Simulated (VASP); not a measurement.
Input of a VASP 6.6.1 run:

The input INCAR:

```
PREC = Accurate
ENCUT = 500
EDIFF = 1E-7
ISMEAR = 0
SIGMA = 0.05
LREAL = F
LASPH = T
NELM = 200
ALGO = Normal
ISIF = 4
LWAVE = F
LCHARG = F
ISPIN = 2
MAGMOM = 7.5 7.5 -0.04 -0.04 -0.02 -0.02
LORBIT = 11
LMAXMIX = 6
LDAU = T
LDAUTYPE = 2
LDAUL = 3 -1
LDAUU = 2 0
LDAUJ = 0 0
LDAUPRINT = 1
GGA = PE
IBRION = 2
NSW = 60
EDIFFG = -0.01
GGA_COMPAT = F
NELMIN = 4
```

The input KPOINTS:

```
Automatic mesh
0
Gamma
  4 4 4
```

The input POSCAR:

```
CmSe2
1.0
    4.1643023577      0.0000000000      0.0000000000
    0.0000000000      4.1643023577      0.0000000000
    0.0000000000      0.0000000000      8.5821659018
Cm Se
2 4
Direct
    0.5000000000      0.0000000000      0.2751055713
    0.0000000000      0.5000000000      0.7248944287
    0.5000000000      0.0000000000      0.6304551328
    0.0000000000      0.5000000000      0.3695448672
    0.0000000000      0.0000000000      0.0000000000
    0.5000000000      0.5000000000      0.0000000000
```

Potentials or basis: VASP PAW PBE potentials, release 64 (Cm, Se).

Launch:

```sh
$ cat potpaw_PBE.64/Cm/POTCAR potpaw_PBE.64/Se/POTCAR > POTCAR
$ mpirun -np 1 vasp_std > vasp.out
```

Q: What does it give for the net moment?

A: 14.00 μB per cell.

Q: What does it give for the site moments?

A: Cm +6.82; Se -0.05, -0.02 (each value once) μB.

Final structure:
```
Cm Se
1.0
     4.15880    0.00000    0.00000
     0.00000    4.15880    0.00000
     0.00000    0.00000    8.60489
Cm Se
2 4
Direct
  0.50000 0.00000 0.27453
  0.00000 0.50000 0.72547
  0.50000 0.00000 0.63066
  0.00000 0.50000 0.36934
  0.00000 0.00000 0.00000
  0.50000 0.50000 0.00000
```

Caveat: the magnetic or orbital state may not be the lowest.

Time and hardware: the PBE+U cell relaxation behind this (6 atoms in its input) took 58 min of wall time on one MPI rank of Intel Xeon 8259CL. The host was shared with other jobs.
